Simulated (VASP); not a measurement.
A run of VASP 6.6.1 is set up as follows.

File INCAR:

```
PREC = Accurate ; ENCUT = 600
EDIFF = 1E-6 ; ISMEAR = -1
SIGMA = 0.15 ; LREAL = False
LASPH = True ; NELM = 200
ALGO = Normal ; ISIF = 2
LWAVE = False ; LCHARG = True
ISPIN = 2 ; MAGMOM = 1 0
LORBIT = 11 ; LMAXMIX = 4
GGA = PE ; LELF = True
LVHAR = True ; NBANDS = 18
GGA_COMPAT = False
```

File KPOINTS:

```
Automatic mesh
0
Gamma
  3 3 3
```

File POSCAR:

```
BeCr
1.0
   -2.4715160000      0.0792610000      2.3116940000
   -0.0548930000      2.4245340000      2.3360630000
   -2.5227410000      2.4513910000      0.0280360000
Cr Be
1 1
Direct
    0.6266740000      0.6209860000      0.0160290000
    0.8612790000      0.9118170000      0.2365670000
```

Potentials or basis: VASP PAW PBE potentials, release 64 (Cr_pv, Be).

Command:

```console
$ cat potpaw_PBE.64/Cr_pv/POTCAR potpaw_PBE.64/Be/POTCAR > POTCAR
$ mpirun -np 1 vasp_std > vasp.out
```

Problem. What does it give for the largest force?

Solution. 1.461 eV/Å.

Problem. What does it give for the band gap on the k mesh?

Solution. Zero (filled and empty bands overlap).

Problem. Predict the net moment.

Solution. 0.00 μB per cell.

Stress tensor (GPa, compression positive):
```
5.43 7.21 2.96
7.21 5.53 8.96
2.96 8.96 2.15
```

Caveat: the k points lie up to 0.78 Å⁻¹ apart; an empty level that is flat over the whole mesh marks a ghost state of the potentials, not a band; the moments typed at the start vanished in this run; forces of over 1 eV/Å act on the atoms, so gaps and moduli don't describe the material at rest.

Run time: the PBE single point behind this (2 atoms in its input) took 21 s (wall time) on one MPI rank of Intel Xeon Platinum 8559C (Emerald Rapids). The machine was shared with other jobs.
